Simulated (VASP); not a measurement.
# Cu (Cmcm) in VASP: single point with LDA

Aim: the single point of Cu with LDA.

All numbers are computed with VASP 6.6.1; they aren't measurements. Logs are shortened: lines on timing, memory, paths and dates and some standing lists are left out, and cuts for length are marked.

## Step 1: The cell of the first run

It takes space group Cmcm (No. 63, orthorhombic). The conventional cell has a = 4.037 Å, b = 2.682 Å, c = 4.037 Å, α = 90.00°, β = 90.00°, γ = 90.00°. Cu (site symmetry m2m) has 14 Cu at 2.38 to 2.86 Å within 3.1 Å.

## Step 2: Single point, LDA (atoms displaced along a vibrational mode)

File INCAR:

```
SYSTEM = Cu
PREC = Accurate
ENCUT = 820
EDIFF = 1E-6
ISMEAR = 0
SIGMA = 0.15
LREAL = .False.
LASPH = .True.
NELM = 120
ALGO = Normal
ISIF = 2
LWAVE = .False.
LCHARG = .False.
NBANDS = 26
GGA_COMPAT = .False.
```

File KPOINTS:

```
regular mesh
0
Gamma
  20 20 12
  0 0 0
```

File POSCAR:

```
Cu
1.0
   -1.4273957350      1.4273957350      1.3410790631
    1.4273957350     -1.4273957350      1.3410790631
    2.8547914700      2.8547914700      0.0000000000
Cu
2
Direct
   -0.0135338777     -0.0135338777      0.0000000000
    0.5135338777      0.5135338777      0.5000000000
```

Potentials or basis: VASP PAW LDA potentials, release 64 (Cu_sv_GW).

On the command line:

```bash
> cat potpaw_LDA.64/Cu_sv_GW/POTCAR > POTCAR
> mpirun -np 1 vasp_std > vasp.out
```

OUTCAR:

```text
SYSTEM = Cu
   PREC = Accurate
   ENCUT = 820
   EDIFF = 1E-6
   ISMEAR = 0
   LREAL = .False.
   LASPH = .True.
   NELM = 120
   ISIF = 2

 ion  position               nearest neighbor table
   1  0.986  0.986  0.000-   2 2.38   2 2.38   2 2.46   2 2.46
   2  0.514  0.514  0.500-   1 2.38   1 2.38   1 2.46   1 2.46

  LATTYP: Found a base centered orthorhombic cell.
 ALAT       =     2.6821581262
 B/A-ratio  =     1.5052374337
 C/A-ratio  =     1.5052374337

  Lattice vectors:

 A1 = (  -1.4273957350,   1.4273957350,   1.3410790631)
 A2 = (   1.4273957350,  -1.4273957350,   1.3410790631)
 A3 = (   2.8547914700,   2.8547914700,   0.0000000000)

Analysis of symmetry for initial positions (statically):
=====================================================================
 Subroutine PRICEL returns:
 Original cell was already a primitive cell.

 Routine SETGRP: Setting up the symmetry group for a
 base centered orthorhombic supercell.

 Subroutine GETGRP returns: Found  8 space group operations
 (whereof  4 operations were pure point group operations)
 out of a pool of  8 trial point group operations.

The static configuration has the point symmetry C_2v.
 The point group associated with its full space group is D_2h.

Analysis of symmetry for dynamics (positions and initial velocities):
=====================================================================
 Subroutine PRICEL returns:
 Original cell was already a primitive cell.

 Routine SETGRP: Setting up the symmetry group for a
 base centered orthorhombic supercell.

 Subroutine GETGRP returns: Found  8 space group operations
 (whereof  4 operations were pure point group operations)
 out of a pool of  8 trial point group operations.

The dynamic configuration has the point symmetry C_2v.
 The point group associated with its full space group is D_2h.

 Subroutine INISYM returns: Found  8 space group operations
 (whereof  4 operations are pure point group operations),
 and found     1 'primitive' translations

----------------------------------------------------------------------------------------

                                     Primitive cell

  volume of cell :      21.8591

  direct lattice vectors                    reciprocal lattice vectors
    -1.427395735  1.427395735  1.341079063    -0.175144141  0.175144141  0.372834096
     1.427395735 -1.427395735  1.341079063     0.175144141 -0.175144141  0.372834096
     2.854791470  2.854791470  0.000000000     0.175144141  0.175144141  0.000000000

  length of vectors
     2.423511960  2.423511960  4.037284815     0.447611666  0.447611666  0.247691220

  position of ions in fractional coordinates (direct lattice)
     0.986466122  0.986466122  0.000000000
     0.513533878  0.513533878  0.500000000

  ion indices of the primitive-cell ions
   primitive index   ion index
                 1           1
                 2           2

----------------------------------------------------------------------------------------

 KPOINTS: regular mesh

Automatic generation of k-mesh.
 Grid dimensions read from file:
 generate k-points for:   20   20   12

 Generating k-lattice:

  Cartesian coordinates                     Fractional coordinates (reciprocal lattice)
    -0.008757207  0.008757207  0.018641705     0.050000000  0.000000000  0.000000000
     0.008757207 -0.008757207  0.018641705     0.000000000  0.050000000  0.000000000
     0.014595345  0.014595345  0.000000000     0.000000000  0.000000000  0.083333333

  Length of vectors
     0.022380583  0.022380583  0.020640935

  Shift w.r.t. Gamma in fractional coordinates (k-lattice)
     0.000000000  0.000000000  0.000000000

 Subroutine IBZKPT returns following result:
 ===========================================

 Found    777 irreducible k-points:

 Following reciprocal coordinates:
            Coordinates               Weight
  0.000000  0.000000  0.000000      1.000000
  0.050000  0.000000  0.000000      4.000000
  0.100000  0.000000  0.000000      4.000000
  0.150000  0.000000  0.000000      4.000000
  0.200000  0.000000  0.000000      4.000000
  0.250000  0.000000  0.000000      4.000000
[... 16 lines left out ...]
 -0.400000  0.050000  0.000000      4.000000
 -0.350000  0.050000  0.000000      4.000000
 [... further k-points ...]
   k-points           NKPTS =    777   k-points in BZ     NKDIM =    777   number of bands    NBANDS=     26
   number of dos      NEDOS =    301   number of ions     NIONS =      2
   total plane-waves  NPLWV =  23040
   dimension x,y,z NGX =    24 NGY =   24 NGZ =   40
   dimension x,y,z NGXF=    48 NGYF=   48 NGZF=   80
   ions per type =               2
   NGX,Y,Z   is equivalent  to a cutoff of  16.46, 16.46, 16.47 a.u.
   NGXF,Y,Z  is equivalent  to a cutoff of  32.93, 32.93, 32.94 a.u.
 SYSTEM =  Cu
   PREC   = accura    normal or accurate (medium, high low for compatibility)
   ISTART =      0    job   : 0-new  1-cont  2-samecut
   ICHARG =      2    charge: 1-file 2-atom 10-const
   ISPIN  =      1    spin polarized calculation?
   LNONCOLLINEAR =      F non collinear calculations
   LSORBIT =      F    spin-orbit coupling
   LASPH  =      T    aspherical Exc in radial PAW
   ENCUT  =  820.0 eV  60.27 Ry    7.76 a.u.   5.66  5.66  9.43*2*pi/ulx,y,z
   NELM   =    120;   NELMIN=  2; NELMDL= -5     # of ELM steps
   EDIFF  = 0.1E-05   stopping-criterion for ELM
   LREAL  =      F    real-space projection
[... 7 lines left out ...]
   TEBEG  =    0.0;   TEEND  =   0.0 temperature during run
   PSTRESS=    0.0 pullay stress
   NELECT =      38.0000    total number of electrons
   NUPDOWN=      -1.0000    fix difference up-down
   EMIN   =  10.00;   EMAX   =-10.00  energy-range for DOS
   EFERMI =   0.00;   METHOD = LEGACY
   ISMEAR =     0;   SIGMA  =   0.15  broadening in eV -4-tet -1-fermi 0-gaus
   EFERMI_NEDOS =   21; number of points for ismear=-14 and -15
   IALGO  =     38    algorithm
   IMIX   =      4    mixing-type and parameters
     AMIX     =   0.40;   BMIX     =  1.00
     AMIX_MAG =   1.60;   BMIX_MAG =  1.00
  volume/ion in A,a.u.               =      10.93        73.76
  Fermi-wavevector in a.u.,A,eV,Ry     =   1.968453  3.719836 52.719935  3.874806
  Thomas-Fermi vector in A             =   2.991689
   LORBIT       =      0    0 simple, 1 ext, 2 COOP (PROOUT), +10 PAW based schemes
   GGA     = CA    functional components
   LHFCALC =     F    Hartree Fock is set to
   AEXX    =    0.0000 exact exchange contribution
   IVDW    =     0    specifies the selected vdW correction
   LEPSILON=     F    determine dielectric tensor
   LRPA    =     F    only Hartree local field effects (RPA)
 non-spin polarized calculation
 Gauss-broadening in eV      SIGMA  =   0.15
  energy-cutoff  :      820.00
  volume of cell :       21.86
 maximum number of plane-waves:      1192
   NGX = 11   NGY = 11   NGZ = 19

 number of electron      38.0000003 magnetization

 Free energy of the ion-electron system (eV)
  ---------------------------------------------------
  ext. energy  EPLUGINS =         0.00000000
  ---------------------------------------------------
  free energy    TOTEN  =        -9.63397237 eV

  energy without entropy =       -9.62637130  energy(sigma->0) =       -9.63017184

 E-fermi :   8.1997     XC(G=0): -14.3337

 val. band max:        8.1917496234   @ k =   0.5000   0.4000   0.1667
 cond. band min:       8.2013503217   @ k =   0.4000   0.1500   0.2500
 fundamental gap:      0.0096006983
 Fermi energy:         8.1996927685

 k-point     1 :       0.0000    0.0000    0.0000
  band No.  band energies     occupation
      1    -103.5140      2.00000
      2    -103.4909      2.00000
      3     -61.5423      2.00000
      4     -61.4398      2.00000
      5     -61.3907      2.00000
      6     -61.3871      2.00000
[... 18 lines left out ...]
     25      33.4259      0.00000
     26      33.8262      0.00000

 k-point     2 :       0.0500    0.0000    0.0000
  band No.  band energies     occupation
      1    -103.5137      2.00000
      2    -103.4908      2.00000
      3     -61.5412      2.00000
      4     -61.4411      2.00000
      5     -61.3930      2.00000
      6     -61.3885      2.00000
[... 18 lines left out ...]
     25      33.0874      0.00000
     26      33.4529      0.00000

 k-point     3 :       0.1000    0.0000    0.0000
  band No.  band energies     occupation
      1    -103.5124      2.00000
      2    -103.4902      2.00000
      3     -61.5375      2.00000
      4     -61.4447      2.00000
      5     -61.4013      2.00000
      6     -61.3901      2.00000
[... 18 lines left out ...]
     25      32.3013      0.00000
     26      33.7485      0.00000

 k-point     4 :       0.1500    0.0000    0.0000
  band No.  band energies     occupation
      1    -103.5103      2.00000
      2    -103.4894      2.00000
      3     -61.5316      2.00000
      4     -61.4514      2.00000
      5     -61.4148      2.00000
      6     -61.3938      2.00000
[... 18 lines left out ...]
     25      30.5663      0.00000
     26      32.8217      0.00000

 k-point     5 :       0.2000    0.0000    0.0000
  band No.  band energies     occupation
      1    -103.5076      2.00000
      2    -103.4885      2.00000
      3     -61.5237      2.00000
      4     -61.4616      2.00000
      5     -61.4320      2.00000
      6     -61.3995      2.00000
[... 18 lines left out ...]
     25      28.8019      0.00000
     26      30.9561      0.00000

 k-point     6 :       0.2500    0.0000    0.0000
  band No.  band energies     occupation
      1    -103.5045      2.00000
      2    -103.4875      2.00000
      3     -61.5141      2.00000
      4     -61.4741      2.00000
      5     -61.4513      2.00000
      6     -61.4040      2.00000
[... 427 lines left out ...]
 k-point    21 :       0.5000    0.0500    0.0000
  band No.  band energies     occupation
      1    -103.4923      2.00000
      2    -103.4867      2.00000
      3     -61.5189      2.00000
      4     -61.5160      2.00000
      5     -61.4694      2.00000
      6     -61.4324      2.00000
[... 18 lines left out ...]
     25      23.8516      0.00000
     26      27.8277      0.00000

 k-point    22 :      -0.4500    0.0500    0.0000
  band No.  band energies     occupation
      1    -103.4939      2.00000
      2    -103.4859      2.00000
      3     -61.5172      2.00000
      4     -61.5106      2.00000
      5     -61.4780      2.00000
      6     -61.4245      2.00000
[... 18 lines left out ...]
     25      24.3288      0.00000
     26      27.7622      0.00000

 k-point    23 :      -0.4000    0.0500    0.0000
  band No.  band energies     occupation
      1    -103.4964      2.00000
      2    -103.4854      2.00000
      3     -61.5105      2.00000
      4     -61.5000      2.00000
      5     -61.4888      2.00000
      6     -61.4157      2.00000
[... 18 lines left out ...]
     25      24.9861      0.00000
     26      27.8476      0.00000

 k-point    24 :      -0.3500    0.0500    0.0000
  band No.  band energies     occupation
      1    -103.4992      2.00000
      2    -103.4854      2.00000
      3     -61.4998      2.00000
      4     -61.4995      2.00000
      5     -61.4853      2.00000
      6     -61.4100      2.00000
[... 18 lines left out ...]
     25      25.8425      0.00000
     26      28.0472      0.00000

 [... further k-points ...]

------------------------ aborting loop because EDIFF is reached ----------------------------------------

  FORCE on cell =-STRESS in cart. coord.  units (eV):
  Direction    XX          YY          ZZ          XY          YZ          ZX
  --------------------------------------------------------------------------------------
  -------------------------------------------------------------------------------------
  Total       -0.0867648     -0.0867648     -0.1035767      0.0600870     -0.0000000      0.0000000
  in kB       -6.3594710     -6.3594710     -7.5917045      4.4041110     -0.0000000      0.0000000
  external PRESSURE =      -6.7702155 kB  Pullay stress =       0.0000000 kB

 VOLUME and BASIS-vectors are now :
 -----------------------------------------------------------------------------
  energy-cutoff  :      820.00
  volume of cell :       21.86
      direct lattice vectors                 reciprocal lattice vectors
    -1.427395735  1.427395735  1.341079063    -0.175144141  0.175144141  0.372834096
     1.427395735 -1.427395735  1.341079063     0.175144141 -0.175144141  0.372834096
     2.854791470  2.854791470  0.000000000     0.175144141  0.175144141  0.000000000

 POSITION                                       TOTAL-FORCE (eV/Angst)
 -----------------------------------------------------------------------------------
      0.00000      0.00000      2.64586        -0.000000     -0.000000      0.260993
      1.42740      1.42740      1.37738         0.000000      0.000000     -0.260993
 -----------------------------------------------------------------------------------
    total drift:                                0.000000      0.000000     -0.000000

  FREE ENERGIE OF THE ION-ELECTRON SYSTEM (eV)
  ---------------------------------------------------
  free  energy   TOTEN  =        -9.6339723714 eV

  energy  without entropy=       -9.6263713041  energy(sigma->0) =       -9.63017184
```

Wall time 6.2 min (1 thread of AMD EPYC 9R45 (Zen 5), shared host); peak memory 0.82 GiB.

Results:

* Free energy: -9.6340 eV
* Pressure: -0.7 GPa
* Largest force: 0.261 eV/Å
* Band gap on the k mesh: zero (bands 19 and 20 overlap by 6.77 eV)

Forces on the atoms (eV/Å):
```
Cu   0.000  0.000  0.261
Cu   0.000  0.000 -0.261
```

Caveat: the cell differs from its parent crystal (atoms displaced along a vibrational mode).
